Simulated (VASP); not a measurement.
Crystal: W.

```
W
1.0
     0.00000    2.01824    2.01824
     2.01824    0.00000    2.01824
     2.01824    2.01824    0.00000
W
1
Cartesian
  0.0000 0.0000 0.0000
```

This isn't the form of W at room conditions, which is bcc.

Base run:

```yaml
Program: VASP 6.6.1
Functional: PBE
Potentials_or_basis: VASP PAW PBE potentials, release 64 (W_sv)
Cutoff: 500 eV
k_mesh: 8 × 8 × 8
Occupations: fermi-dirac, width 0.05 eV
Spin: no spin polarisation
```

Its results: band gap on the k mesh zero (bands 7 and 8 overlap by 3.60 eV); pressure 1.1 GPa.

Q: The run is repeated on the same cell with these changes: k mesh from 8 × 8 × 8 to 5 × 5 × 5. What comes out?

A: Band gap on the k mesh zero (bands 7 and 8 overlap by 2.08 eV); pressure -0.1 GPa.

Caveats: some runs use coarse meshes; spin-orbit coupling is left out, which moves the levels of the heavy elements.

Time and hardware: of two timed runs behind this (PBE single point), the shorter took 1.9 s of wall time and the longer 7.2 s, on one MPI rank of Intel Xeon 8481C. Launch command: `mpirun -np 1 vasp_std > vasp.out`. The hosts were shared with other jobs.
